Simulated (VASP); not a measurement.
# Ga4As3N (Cmmm) in VASP: notebook

The runs below take Ga4As3N through single point, with PBE.

All numbers are computed with VASP 6.6.1; they aren't measurements. Logs are shortened: lines on timing, memory, paths and dates and some standing lists are left out, and cuts for length are marked.

## 1. The cell of the first run

Symmetry: Cmmm, No. 65, orthorhombic system. Conventional cell: a = 7.900 Å, b = 11.870 Å, c = 3.111 Å, α = 90.00°, β = 90.00°, γ = 90.00°. Ga (site symmetry 2mm) has 2 N at 2.08 Å and 1 Ga at 2.77 Å within 2.8 Å. Ga (site symmetry m2m) has 5 As at 2.47 to 2.56 Å and 2 Ga at 3.11 Å within 3.3 Å. As (site symmetry 2/m) has 6 Ga at 2.56 to 3.03 Å and 2 As at 3.11 Å within 3.4 Å. As (site symmetry mmm) has 6 Ga at 2.47 to 3.00 Å and 2 As at 3.11 Å within 3.3 Å. Within 2.8 Å of N (site symmetry mmm) lie 4 Ga at 2.08 Å.

## 2. Single point, PBE

Input file INCAR:

```
PREC = Accurate ; ENCUT = 520
EDIFF = 1E-6 ; ISMEAR = 0
SIGMA = 0.1 ; LREAL = F
LASPH = T ; NELM = 80
ALGO = Normal ; ISIF = 2
LWAVE = F ; LCHARG = F
GGA = PE ; NBANDS = 46
```

Input file KPOINTS:

```
regular mesh
0
Gamma
  4 4 4
```

Input file POSCAR:

```
Ga4As3N
1.0
    3.9498606913     -5.9349247554      0.0000000000
    3.9498606913      5.9349247554      0.0000000000
    0.0000000000      0.0000000000      3.1110203791
Ga As N
4 3 1
Direct
    0.8246815896      0.8246815896      0.0000000000
    0.7078896522      0.2921103478      0.5000000000
    0.2921103478      0.7078896522      0.5000000000
    0.1753184104      0.1753184104      0.0000000000
    0.0000000000      0.5000000000      0.0000000000
    0.5000000000      0.5000000000      0.5000000000
    0.5000000000      0.0000000000      0.0000000000
    0.0000000000      0.0000000000      0.5000000000
```

Potentials or basis: VASP PAW PBE potentials, release 64 (Ga_d, As, N).

Launch:

```bash
> cat potpaw_PBE.64/Ga_d/POTCAR potpaw_PBE.64/As/POTCAR potpaw_PBE.64/N/POTCAR > POTCAR
> mpirun -np 1 vasp_std > vasp.out
```

OUTCAR:

```text
PREC = Accurate
   ENCUT = 520
   EDIFF = 1E-6
   ISMEAR = 0
   LREAL = F
   LASPH = T
   NELM = 80
   ISIF = 2
   GGA = PE

 ion  position               nearest neighbor table
   1  0.825  0.825  0.000-   8 2.08   8 2.08   4 2.77
   2  0.708  0.292  0.500-   6 2.47   5 2.56   7 2.56   5 2.56   7 2.56
   3  0.292  0.708  0.500-   6 2.47   5 2.56   7 2.56   5 2.56   7 2.56
   4  0.175  0.175  0.000-   8 2.08   8 2.08   1 2.77
   5  0.000  0.500  0.000-   2 2.56   3 2.56   2 2.56   3 2.56
   6  0.500  0.500  0.500-   2 2.47   3 2.47
   7  0.500  0.000  0.000-   2 2.56   3 2.56   2 2.56   3 2.56
   8  0.000  0.000  0.500-   1 2.08   4 2.08   1 2.08   4 2.08

  LATTYP: Found a base centered orthorhombic cell.
 ALAT       =     7.8997213826
 B/A-ratio  =     1.5025655888
 C/A-ratio  =     0.3938139370

  Lattice vectors:

 A1 = (   3.9498606913,  -5.9349247554,   0.0000000000)
 A2 = (   3.9498606913,   5.9349247554,   0.0000000000)
 A3 = (   0.0000000000,   0.0000000000,   3.1110203791)

Analysis of symmetry for initial positions (statically):
=====================================================================
 Subroutine PRICEL returns:
 Original cell was already a primitive cell.

 Routine SETGRP: Setting up the symmetry group for a
 base centered orthorhombic supercell.

 Subroutine GETGRP returns: Found  8 space group operations
 (whereof  8 operations were pure point group operations)
 out of a pool of  8 trial point group operations.

The static configuration has the point symmetry D_2h.

Analysis of symmetry for dynamics (positions and initial velocities):
=====================================================================
 Subroutine PRICEL returns:
 Original cell was already a primitive cell.

 Routine SETGRP: Setting up the symmetry group for a
 base centered orthorhombic supercell.

 Subroutine GETGRP returns: Found  8 space group operations
 (whereof  8 operations were pure point group operations)
 out of a pool of  8 trial point group operations.

The dynamic configuration has the point symmetry D_2h.

 Subroutine INISYM returns: Found  8 space group operations
 (whereof  8 operations are pure point group operations),
 and found     1 'primitive' translations

----------------------------------------------------------------------------------------

                                     Primitive cell

[... 102 lines left out ...]
   IBRION =     -1    ionic relax: 0-MD 1-quasi-New 2-CG
   NFREE  =      0    steps in history (QN), initial steepest desc. (CG)
   ISIF   =      2    stress and relaxation
   ISYM   =      2    0-nonsym 1-usesym 2-fastsym
   POTIM  = 0.5000    time-step for ionic-motion
   TEBEG  =    0.0;   TEEND  =   0.0 temperature during run
   PSTRESS=    0.0 pullay stress
   NELECT =      72.0000    total number of electrons
   NUPDOWN=      -1.0000    fix difference up-down
   EMIN   =  10.00;   EMAX   =-10.00  energy-range for DOS
   EFERMI =   0.00;   METHOD = LEGACY
   ISMEAR =     0;   SIGMA  =   0.10  broadening in eV -4-tet -1-fermi 0-gaus
   EFERMI_NEDOS =   21; number of points for ismear=-14 and -15
   IALGO  =     38    algorithm
   IMIX   =      4    mixing-type and parameters
     AMIX     =   0.40;   BMIX     =  1.00
     AMIX_MAG =   1.60;   BMIX_MAG =  1.00
  volume/ion in A,a.u.               =      18.23       123.04
  Fermi-wavevector in a.u.,A,eV,Ry     =   1.293826  2.444976 22.775942  1.673984
  Thomas-Fermi vector in A             =   2.425447
   LORBIT       =      0    0 simple, 1 ext, 2 COOP (PROOUT), +10 PAW based schemes
   GGA     = PE    functional components
   LHFCALC =     F    Hartree Fock is set to
   AEXX    =    0.0000 exact exchange contribution
   IVDW    =     0    specifies the selected vdW correction
   LEPSILON=     F    determine dielectric tensor
   LRPA    =     F    only Hartree local field effects (RPA)
 non-spin polarized calculation
 Gauss-broadening in eV      SIGMA  =   0.10
  energy-cutoff  :      520.00
  volume of cell :      145.86
 maximum number of plane-waves:      3952
 NGX is ok and might be reduce to    54

 number of electron      71.9999970 magnetization

 Free energy of the ion-electron system (eV)
  ---------------------------------------------------
  ext. energy  EPLUGINS =         0.00000000
  ---------------------------------------------------
  free energy    TOTEN  =       -32.74702393 eV

  energy without entropy =      -32.73637222  energy(sigma->0) =      -32.74169807

 E-fermi :   5.1880     XC(G=0): -10.5907

 val. band max:        5.1743448721   @ k =   0.5000   0.0000   0.5000
 cond. band min:       5.2139163269   @ k =   0.2500   0.2500   0.0000
 fundamental gap:      0.0395714548
 Fermi energy:         5.1879888452

 k-point     1 :       0.0000    0.0000    0.0000
  band No.  band energies     occupation
      1     -10.4216      2.00000
      2     -10.1997      2.00000
      3     -10.1622      2.00000
      4     -10.1128      2.00000
      5     -10.0545      2.00000
      6     -10.0392      2.00000
[... 1018 lines left out ...]
     45       8.7453      0.00000
     46       9.9263      0.00000

------------------------ aborting loop because EDIFF is reached ----------------------------------------

  FORCE on cell =-STRESS in cart. coord.  units (eV):
  Direction    XX          YY          ZZ          XY          YZ          ZX
  --------------------------------------------------------------------------------------
  -------------------------------------------------------------------------------------
  Total        0.2468785      0.3958308      0.0853398      0.0000000      0.0000000      0.0000000
  in kB        2.7118401      4.3480074      0.9374158      0.0000000      0.0000000      0.0000000
  external PRESSURE =       2.6657544 kB  Pullay stress =       0.0000000 kB

 VOLUME and BASIS-vectors are now :
 -----------------------------------------------------------------------------
  energy-cutoff  :      520.00
  volume of cell :      145.86
      direct lattice vectors                 reciprocal lattice vectors
     3.949860691 -5.934924755  0.000000000     0.126586743 -0.084247066  0.000000000
     3.949860691  5.934924755  0.000000000     0.126586743  0.084247066  0.000000000
     0.000000000  0.000000000  3.111020379     0.000000000  0.000000000  0.321437946

 POSITION                                       TOTAL-FORCE (eV/Angst)
 -----------------------------------------------------------------------------------
      6.51475      0.00000      0.00000        -0.038353      0.000000      0.000000
      3.94986     -2.46762      1.55551         0.000000      0.004618      0.000000
      3.94986      2.46762      1.55551         0.000000     -0.004618      0.000000
      1.38497      0.00000      0.00000         0.038353      0.000000      0.000000
      1.97493      2.96746      0.00000         0.000000      0.000000      0.000000
      3.94986      0.00000      1.55551         0.000000      0.000000      0.000000
      1.97493     -2.96746      0.00000         0.000000      0.000000      0.000000
      0.00000      0.00000      1.55551         0.000000      0.000000      0.000000
 -----------------------------------------------------------------------------------
    total drift:                                0.000000     -0.000000      0.000000

  FREE ENERGIE OF THE ION-ELECTRON SYSTEM (eV)
  ---------------------------------------------------
  free  energy   TOTEN  =       -32.7470239259 eV

  energy  without entropy=      -32.7363722179  energy(sigma->0) =      -32.74169807
```

OSZICAR:

```text
N       E                     dE             d eps       ncg     rms          rms(c)
DAV:   1     0.675025037045E+03    0.67503E+03   -0.32771E+04  2098   0.243E+03
DAV:   2     0.846533156243E+02   -0.59037E+03   -0.56686E+03  2010   0.636E+02
DAV:   3    -0.268968378332E+02   -0.11155E+03   -0.10776E+03  2276   0.184E+02
DAV:   4    -0.353182970879E+02   -0.84215E+01   -0.83235E+01  2452   0.502E+01
DAV:   5    -0.355409792096E+02   -0.22268E+00   -0.22231E+00  2338   0.839E+00    0.962E+00
DAV:   6    -0.328943162712E+02    0.26467E+01   -0.12821E+01  3240   0.259E+01    0.464E+00
DAV:   7    -0.327589537168E+02    0.13536E+00   -0.31235E+00  2136   0.749E+00    0.280E+00
DAV:   8    -0.327594759679E+02   -0.52225E-03   -0.61532E-01  2438   0.311E+00    0.116E+00
DAV:   9    -0.327468754587E+02    0.12601E-01   -0.66926E-02  2728   0.189E+00    0.332E-01
DAV:  10    -0.327467960866E+02    0.79372E-04   -0.16105E-02  2440   0.757E-01    0.129E-01
DAV:  11    -0.327470343193E+02   -0.23823E-03   -0.30130E-03  2344   0.287E-01    0.120E-01
DAV:  12    -0.327470064815E+02    0.27838E-04   -0.41020E-04  2404   0.841E-02    0.441E-02
DAV:  13    -0.327470270442E+02   -0.20563E-04   -0.72412E-05  2722   0.378E-02    0.158E-02
DAV:  14    -0.327470244635E+02    0.25807E-05   -0.48289E-06  2054   0.111E-02    0.559E-03
DAV:  15    -0.327470239259E+02    0.53760E-06   -0.23198E-06  1724   0.658E-03
   1 F= -.32747024E+02 E0= -.32741698E+02  d E =-.106517E-01
```

Run time: 5.2 min. Hardware: 1 thread of Intel Xeon 8259CL, shared host; peak memory 0.31 GiB.

What came out:

```yaml
Free_energy: -32.7470 eV
Pressure: 0.3 GPa
Largest_force: 0.038 eV/Å
Band_gap_on_the_k_mesh: zero (bands 36 and 37 overlap by 2.79 eV)
```

Forces in eV/Å, atoms in the order of the input:
```
Ga  -0.038  0.000  0.000
Ga   0.000  0.005  0.000
Ga   0.000 -0.005  0.000
Ga   0.038  0.000  0.000
As   0.000  0.000  0.000
As   0.000  0.000  0.000
As   0.000  0.000  0.000
N    0.000  0.000  0.000
```

Levels at points of the mesh, in eV from the Fermi level:
```
           k point  band 32  band 33  band 34  band 35  band 36  band 37  band 38  band 39  band 40  band 41
(0.00, 0.00, 0.00)    -1.91    -1.36    -0.69    -0.18     1.12     1.51     1.86     2.61     3.24     4.10
(0.50, 0.00, 0.00)    -1.17    -1.06     0.48     0.52     1.58     1.72     1.81     3.00     3.13     3.37
(0.50, 0.50, 0.00)    -2.65    -2.03    -0.90    -0.71     1.28     2.56     2.73     3.18     3.46     3.73
(0.00, 0.00, 0.50)    -3.78    -2.09    -1.95    -0.92    -0.30    -0.08     0.76     1.58     1.76     2.80
(0.50, 0.00, 0.50)    -3.19    -1.72    -1.64    -1.49    -1.47    -1.21    -0.05    -0.01     0.43     3.55
(0.50, 0.50, 0.50)    -2.54    -2.42    -1.31    -1.10    -0.57    -0.43    -0.20     1.00     1.67     1.84
```

Caveat: the k points lie up to 0.50 Å⁻¹ apart, too coarse for converged energies and pressures of a metal.

## 3. Single point, PBE

This run uses another cell than the first one, of 19.51 Å³/atom.

Input file INCAR:

```
PREC = Accurate
ENCUT = 520
EDIFF = 1E-6
ISMEAR = 0
SIGMA = 0.1
LREAL = F
LASPH = T
NELM = 100
ALGO = Normal
ISIF = 2
LWAVE = F
LCHARG = F
GGA = PE
NBANDS = 46
```

Input file KPOINTS:

```
Automatic mesh
0
Gamma
  4 4 4
```

Input file POSCAR:

```
Ga4As3N
1.0
    3.8072582500     -5.3842762500      0.0000000000
    3.8072582500      5.3842762500      0.0000000000
    0.0000000000      0.0000000000      3.8072582500
Ga As N
4 3 1
Direct
    0.7500000000      0.7500000000      0.0000000000
    0.7500000000      0.2500000000      0.5000000000
    0.2500000000      0.7500000000      0.5000000000
    0.2500000000      0.2500000000      0.0000000000
    0.0000000000      0.5000000000      0.0000000000
    0.5000000000      0.5000000000      0.5000000000
    0.5000000000      0.0000000000      0.0000000000
    0.0000000000      0.0000000000      0.5000000000
```

Potentials or basis: VASP PAW PBE potentials, release 64 (Ga_d, As, N).

Launch:

```bash
> cat potpaw_PBE.64/Ga_d/POTCAR potpaw_PBE.64/As/POTCAR potpaw_PBE.64/N/POTCAR > POTCAR
> mpirun -np 1 vasp_std > vasp.out
```

Wall time 5.7 min (1 thread of Intel Xeon 8259CL, shared host); peak memory 0.32 GiB.

Results (log left out):

```yaml
Free_energy: -30.9304 eV
Pressure: -6.1 GPa
Largest_force: 1.434 eV/Å
Band_gap_on_the_k_mesh: zero (bands 36 and 37 overlap by 0.62 eV)
```

Forces on the atoms (eV/Å):
```
Ga   1.434  0.000  0.000
Ga   0.000 -0.955  0.000
Ga   0.000  0.955  0.000
Ga  -1.434  0.000  0.000
As   0.000  0.000  0.000
As   0.000  0.000  0.000
As   0.000  0.000  0.000
N    0.000  0.000  0.000
```

Stress tensor (GPa, compression positive):
```
-5.88  0.00  0.00
 0.00 -6.75  0.00
 0.00  0.00 -5.59
```

Levels at points of the mesh, in eV from the Fermi level:
| k point | band 32 | band 33 | band 34 | band 35 | band 36 | band 37 | band 38 | band 39 | band 40 | band 41 |
| --- | --- | --- | --- | --- | --- | --- | --- | --- | --- | --- |
| (0.00, 0.00, 0.00) | -0.15 | -0.10 | -0.06 | 0.18 | 0.22 | 0.29 | 0.31 | 2.24 | 3.03 | 3.29 |
| (0.50, 0.00, 0.00) | -1.15 | -0.16 | -0.12 | 0.07 | 0.09 | 0.15 | 0.43 | 2.12 | 2.17 | 4.17 |
| (0.50, 0.50, 0.00) | -1.32 | -1.10 | -1.00 | -0.20 | 0.06 | 0.38 | 0.83 | 1.75 | 2.23 | 3.90 |
| (0.00, 0.00, 0.50) | -3.03 | -2.95 | -2.33 | -0.19 | 0.09 | 1.36 | 1.59 | 2.05 | 2.60 | 3.82 |
| (0.50, 0.00, 0.50) | -2.06 | -1.46 | -1.38 | -1.16 | -0.99 | -0.06 | 0.02 | 0.02 | 0.82 | 4.21 |
| (0.50, 0.50, 0.50) | -2.07 | -2.01 | -1.85 | -0.02 | 0.04 | 0.16 | 0.34 | 2.11 | 2.95 | 3.19 |

Caveat: the k points lie up to 0.41 Å⁻¹ apart, too coarse for converged energies and pressures of a metal; semilocal functionals underestimate gaps, and a narrow one can read as zero; forces of over 1 eV/Å act on the atoms, so gaps and moduli don't describe the material at rest.

## 4. Single point, PBE

This run uses another cell than the first one, of 17.34 Å³/atom.

Input file INCAR:

```
SYSTEM = Ga4As3N
  PREC = Accurate
  ENCUT = 520
  EDIFF = 1E-6
  ISMEAR = 0
  SIGMA = 0.1
  LREAL = .False.
  LASPH = .True.
  NELM = 100
  ALGO = Normal
  ISIF = 2
  LWAVE = .False.
  LCHARG = .False.
  GGA = PE
  NBANDS = 46
```

Input file KPOINTS:

```
Automatic mesh
0
Gamma
  4 4 6
  0 0 0
```

Input file POSCAR:

```
Ga4As3N
1.0
    4.1718158385     -5.1894222831      0.0000000000
    4.1718158385      5.1894222831      0.0000000000
    0.0000000000      0.0000000000      3.2045119738
Ga As N
4 3 1
Direct
    0.8211449836      0.8211449836      0.0000000000
    0.7472410865      0.2527589135      0.5000000000
    0.2527589135      0.7472410865      0.5000000000
    0.1788550164      0.1788550164      0.0000000000
    0.0000000000      0.5000000000      0.0000000000
    0.5000000000      0.5000000000      0.5000000000
    0.5000000000      0.0000000000      0.0000000000
    0.0000000000      0.0000000000      0.5000000000
```

Launch:

```bash
> cat potpaw_PBE.64/Ga_d/POTCAR potpaw_PBE.64/As/POTCAR potpaw_PBE.64/N/POTCAR > POTCAR
> mpirun -np 1 vasp_std > vasp.out
```

Wall time 5 min (1 thread of Intel Xeon 8259CL, shared host); peak memory 0.31 GiB.

The run converged. Its results:

| Property | Result |
| --- | --- |
| Free energy | -32.4822 eV |
| Pressure | 0.2 GPa |
| Largest force | 0.022 eV/Å |
| Band gap on the k mesh | zero (bands 36 and 37 overlap by 2.20 eV) |

Forces in eV/Å, atoms in the order of the input:
```
Ga  -0.022  0.000  0.000
Ga   0.000 -0.014  0.000
Ga   0.000  0.014  0.000
Ga   0.022  0.000  0.000
As   0.000  0.000  0.000
As   0.000  0.000  0.000
As   0.000  0.000  0.000
N    0.000  0.000  0.000
```

Stress tensor (GPa, compression positive):
```
0.36 0.00 0.00
0.00 0.12 0.00
0.00 0.00 0.10
```

Levels at points of the mesh, in eV from the Fermi level:
| k point | band 33 | band 34 | band 35 | band 36 | band 37 | band 38 | band 39 | band 40 |
| --- | --- | --- | --- | --- | --- | --- | --- | --- |
| (0.00, 0.00, 0.00) | -1.25 | -0.07 | 0.43 | 0.67 | 1.98 | 2.06 | 2.79 | 2.98 |
| (0.50, 0.00, 0.00) | -0.52 | -0.05 | 0.16 | 1.00 | 1.28 | 1.33 | 2.17 | 2.82 |
| (0.50, 0.50, 0.00) | -2.24 | -0.03 | 0.72 | 0.84 | 1.76 | 2.12 | 2.33 | 2.61 |
| (0.00, 0.00, 0.50) | -3.07 | -2.75 | -1.13 | -0.93 | -0.09 | 0.82 | 1.13 | 2.46 |
| (0.50, 0.00, 0.50) | -2.71 | -2.66 | -1.39 | -1.06 | -0.72 | -0.31 | 0.04 | 1.09 |
| (0.50, 0.50, 0.50) | -2.44 | -2.38 | -0.93 | -0.76 | -0.65 | -0.39 | 0.97 | 1.19 |

## 5. Summary

```tsv
cell	k mesh	gap on the mesh (eV)	pressure (GPa)	largest force (eV/Å)
a = 7.129, b = 7.129, c = 3.111 Å, angles 90.0, 90.0, 112.7°, 8 atoms, atomic positions A	4 × 4 × 4	none	0.3	0.04
a = 6.594, b = 6.594, c = 3.807 Å, angles 90.0, 90.0, 109.5°, 8 atoms, atomic positions B	4 × 4 × 4	none	-6.1	1.43
a = 6.658, b = 6.658, c = 3.205 Å, angles 90.0, 90.0, 102.4°, 8 atoms, atomic positions C	4 × 4 × 6	none	0.2	0.02
```

Alike in all rows: task single point; level PBE; potentials or basis VASP PAW PBE potentials, release 64 (Ga_d, As, N); no spin polarisation; cutoff (eV) 520; smearing gaussian 0.1 eV.

Caveats: some runs use coarse meshes; semilocal functionals underestimate gaps, and a narrow one can read as zero (at least some runs); forces of over 1 eV/Å act on the atoms, so gaps and moduli don't describe the material at rest (at least some runs).

Total energies depend on the potentials used, so only differences within one code and one set of settings carry meaning.

The gap in the log of VASP goes by the Fermi energy; the results here count the filled bands.